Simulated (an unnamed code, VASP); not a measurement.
## One calculation of Cr, two programs

Contents of INCAR:

```
SYSTEM = Cr
PREC = Accurate
ENCUT = 500
EDIFF = 1E-6
ISMEAR = -1
SIGMA = 0.1
LREAL = .False.
LASPH = .True.
NELM = 120
ALGO = Normal
ISIF = 2
LWAVE = .False.
LCHARG = .False.
GGA = PS
NBANDS = 19
GGA_COMPAT = .False.
```

File KPOINTS:

```
Automatic mesh
0
Gamma
  12 12 12
  0 0 0
```

The input POSCAR:

```
Cr
1.0
    0.0000000000      2.5395550072      2.5395550072
    2.5395550072      0.0000000000      2.5395550072
    2.5395550072      2.5395550072      0.0000000000
Cr
2
Direct
    0.1250000000      0.1250000000      0.1250000000
    0.8750000000      0.8750000000      0.8750000000
```

Input for the unnamed code:

```yaml
crystal:
  lattice:
    - [0.0, 2.5395550072, 2.5395550072]
    - [2.5395550072, 0.0, 2.5395550072]
    - [2.5395550072, 2.5395550072, 0.0]
  atoms:
    - { symbol: Cr, position: [0.125, 0.125, 0.125] }
    - { symbol: Cr, position: [0.875, 0.875, 0.875] }
hamiltonian:
  xc: pbesol
  pseudopotentials:
    kind: paw
    paw:
      Cr: "pseudopotentials/Cr.paw"
basis:
  ecutwfc: 420
  fft_grid_basis: typed
kpoints:
  mp_grid: { grid: [12, 12, 12], shift: [0, 0, 0] }
magnetization:
  spin_polarized: false
scf:
  occupations: { method: fermi_dirac, width: 0.1 }
  lower_state_search: "off"
output:
  stress: true
```

Alike in both runs: task single point; functional PBEsol; k mesh 12 × 12 × 12; occupations fermi-dirac, width 0.1 eV; no spin polarisation.

```csv
,VASP,unnamed code
version,VASP 6.6.1,unnamed code
potentials or method,"VASP PAW PBE potentials, release 64 (Cr_pv)","plane waves (420 eV) with PAW, scalar-relativistic"
plane-wave cutoff (eV),500,420
valence electrons in the cell,24,28
```

```csv
,VASP,unnamed code,unnamed code less VASP
pressure (GPa),-4.0,-4.1,-0.10
```

VASP's potentials were made for PBE, not for PBEsol, and the unnamed code warns of the same on its side. With one functional, cell and mesh, what is left measures potentials, basis and numerics. VASP's potentials hold 24 valence electrons a cell and the unnamed code's 28, so a difference there can come from the potentials and not from the codes.

Run times:

|  | unnamed code | VASP |
| --- | --- | --- |
| wall time | 0.59 s | not given |
| run on | 2 threads | 1 core |
| processor | AMD EPYC 9R45 (Zen 5) | Intel Xeon 8259CL |
| launch command | not recorded | `mpirun -np 1 vasp_std > vasp.out` |

Each time is that of a single run on a host shared with other jobs, which can slow it. A time includes anything else that the run computed. The unnamed code was a development build.
